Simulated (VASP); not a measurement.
The system is Mg3Sn2N2.

```xyz
7
Lattice="2.8079 1.6211 4.4691 -2.8079 1.6211 4.4691 0.0000 -3.2423 4.4691" Properties=species:S:1:pos:R:3 pbc="T T T"
Mg    0.0000   -1.6211    2.2346
Mg    1.4039    0.8106    2.2346
Mg   -1.4039    0.8106    2.2346
Sn    0.0000    0.0000    3.2195
Sn    0.0000    0.0000   10.1879
N     0.0000    0.0000    0.0000
N     0.0000    0.0000    6.7037
```

The cell was generated, and may not be a known phase.

| Quantity | Value |
| --- | --- |
| Program | VASP 6.6.1 |
| Task | relaxation of cell and atoms |
| Functional | PBE |
| Potentials or basis | VASP PAW PBE potentials, release 64 (Mg, Sn_d, N) |
| Cutoff | 600 eV |
| k mesh | 4 × 4 × 4 |
| Occupations | gaussian, width 0.2 eV |
| Spin | no spin polarisation |

At the start: pressure 71.7 GPa; volume 17.44 Å³/atom.

Q: Where does the relaxation end?

A: Over 16 steps the energy falls by 4667.6 meV/atom and the volume is 17.50 Å³/atom (+0.4 %); space group R-3m (No. 166, to 0.1 Å) before and after.

Step by step:
| step | energy change (eV) | largest force (eV/Å) | pressure (GPa) | volume (Å³) |
| --- | --- | --- | --- | --- |
| 1 | 0.0000 | 26.1909 | 71.75 | 122.06 |
| 2 | -21.1477 | 1.3311 | -9.41 | 316.74 |
| 3 | -25.6181 | 2.4593 | -7.52 | 208.74 |
| 4 | -25.6583 | 2.6545 | -7.14 | 205.31 |
| 5 | -25.6684 | 3.2902 | -5.90 | 196.01 |
| 6 | -27.6488 | 3.8486 | -6.50 | 173.57 |
| 7 | -32.1703 | 1.1759 | 6.51 | 116.54 |
| 8 | -32.1406 | 2.5116 | 2.49 | 121.75 |
| 9 | -32.1884 | 1.6563 | 5.13 | 118.11 |
| 10 | -32.2005 | 3.2974 | 4.86 | 123.62 |
| 11 | -32.4213 | 0.8454 | 4.33 | 120.86 |
| 12 | -32.5400 | 0.3302 | -3.74 | 133.35 |
| 13 | -32.6055 | 0.0356 | -1.20 | 128.34 |
| 14 | -32.6398 | 0.0550 | -0.80 | 126.23 |
| 15 | -32.6677 | 0.1646 | 0.46 | 121.87 |
| 16 | -32.6729 | 0.0530 | 0.09 | 122.52 |

Final structure:
```
CELL_PARAMETERS angstrom
2.79877 1.61587 4.51515
-2.79877 1.61587 4.51515
0.00000 -3.23174 4.51515
ATOMIC_POSITIONS crystal
Mg 0.00000 0.00000 0.50000
Mg 0.50000 0.00000 0.00000
Mg 0.00000 0.50000 0.00000
Sn 0.34516 0.34516 0.34516
Sn 0.65484 0.65484 0.65484
N 0.00000 0.00000 0.00000
N 0.50000 0.50000 0.50000
```

Caveat: the relaxation stopped at a loose force limit of 0.08 eV/Å, so its end isn't a converged minimum.

The PBE cell relaxation behind this (7 atoms in its input) took 8.3 min of wall time on one MPI rank of Intel Xeon 6975P-C (Granite Rapids). Command: `mpirun -np 1 vasp_std > vasp.out`. The host was shared with other jobs, which can slow a run.
